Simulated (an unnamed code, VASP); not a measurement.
# Fe: VASP beside the unnamed code

```
Fe
1.0
    -1.37718    1.37718    1.37718
     1.37718   -1.37718    1.37718
     1.37718    1.37718   -1.37718
Fe
1
Direct
  0.00000 0.00000 0.00000
```

Alike in both runs: task single point; functional LDA; k mesh 22 × 22 × 22; occupations gaussian, width 0.05 eV; collinear spin.

```csv
,VASP,unnamed code
version,VASP 6.6.1,unnamed code
potentials or method,"VASP PAW LDA potentials, release 64 (Fe_sv)","scalar-relativistic, plane waves, PAW"
plane-wave cutoff (eV),690,420
valence electrons in the cell,16,16
```

|  | VASP | unnamed code | unnamed code less VASP |
| --- | --- | --- | --- |
| gap on the k mesh at the Fermi level (eV) | none | none | - |
| pressure (GPa) | -3.5 | -1.1 | +2.43 |
| net moment per atom (μB) | 1.94 | 2.00 | +0.057 |
| size of the moment on the site where the two differ most (μB) | 1.91 | 2.00 | +0.091 |

LDA's correlation is that of Perdew and Zunger in VASP and of Perdew and Wang (1992) in the unnamed code. Site moments also hang on the region over which each program counts them. A gap of «none» marks a metal or a gap that the smearing closes.

Run times:

- unnamed code: 10 s of wall time on 1 thread of an Intel Xeon at 2.7 GHz, started by `dft run input.yaml --threads 1 --pin off --max-ram 2560MiB --backend cpu --events-out ev --progress --plain --runs-dir out`.

Each time is that of a single run on a host shared with other jobs, which can slow it. A time includes anything else that the run computed. The unnamed code was a development build.
